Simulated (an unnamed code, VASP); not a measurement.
## CsSnI3: VASP beside the unnamed code

The input INCAR:

```
SYSTEM = CsSnI3
PREC = Accurate
ENCUT = 520
EDIFF = 1E-6
ISMEAR = 0
SIGMA = 0.05
LREAL = .FALSE.
LASPH = .TRUE.
NELM = 100
ALGO = Normal
ISIF = 2
LWAVE = .FALSE.
LCHARG = .FALSE.
GGA = PE
NBANDS = 30
```

KPOINTS

```
Automatic mesh
0
G
  6 6 6
  0 0 0
```

The input POSCAR:

```
CsSnI3
1.0
    5.8433484180      0.0000000000      0.0000000000
    0.0000000000      6.2831703419      0.0000000000
    0.0000000000      0.0000000000      5.8433484180
Cs Sn I
1 1 3
Direct
    0.0000000000      0.0000000000      0.0000000000
    0.5000000000      0.5000000000      0.5000000000
    0.0000000000      0.5000000000      0.5000000000
    0.5000000000      0.0000000000      0.5000000000
    0.5000000000      0.5000000000      0.0000000000
```

Input for the unnamed code:

```yaml
crystal:
  lattice:
    - [5.843348418, 0.0, 0.0]
    - [0.0, 6.2831703419, 0.0]
    - [0.0, 0.0, 5.843348418]
  atoms:
    - { symbol: Cs, position: [0.0, 0.0, 0.0] }
    - { symbol: Sn, position: [0.5, 0.5, 0.5] }
    - { symbol: I, position: [0.0, 0.5, 0.5] }
    - { symbol: I, position: [0.5, 0.0, 0.5] }
    - { symbol: I, position: [0.5, 0.5, 0.0] }
basis:
  ecutwfc: 420
kpoints:
  mp_grid: { grid: [6, 6, 6] }
hamiltonian:
  xc: pbe
scf:
  occupations: { method: gaussian, width: 0.05 }
output:
  forces: true
  stress: true
  eigenvalues: true
```

Change from the starting cell: normal strain along x -0.0700, normal strain along z -0.0700.

Alike in both runs: task single point; functional PBE; k mesh 6 × 6 × 6; occupations gaussian, width 0.05 eV; no spin polarisation.

```csv
,VASP,unnamed code
version,VASP 6.6.1,unnamed code
potentials or method,"VASP PAW PBE potentials, release 64 (Cs_sv, Sn_d, I)","scalar-relativistic, plane waves, PAW"
plane-wave cutoff (eV),520,420
valence electrons in the cell,44,74
```

The unnamed code gave:

- gap on the k mesh at the Fermi level (eV): 0.18
- least direct gap on the mesh (eV): 0.42
- pressure (GPa): 3.4
- traceless stress, the component that is largest in VASP (GPa): -2.51

Which values does VASP return?

gap on the k mesh at the Fermi level (eV): 0.17; least direct gap on the mesh (eV): 0.41; pressure (GPa): 3.4; traceless stress, the component that is largest in VASP (GPa): -2.50.

VASP's potentials hold 44 valence electrons a cell and the unnamed code's 74, so a difference there can come from the potentials and not from the codes.

Neither program's run includes spin-orbit coupling.

Run times:

- unnamed code: 21 s of wall time on 1 thread of an Arm Neoverse V1, started by `dft run input.yaml --threads 1 --pin off --max-ram 2048MiB --backend cpu --events-out ev --progress --plain --runs-dir out`.

Each time is that of a single run on a shared host, so it is rough. A run may also have computed things that aren't shown. The unnamed code was a development build. These times show the scale of the cost.
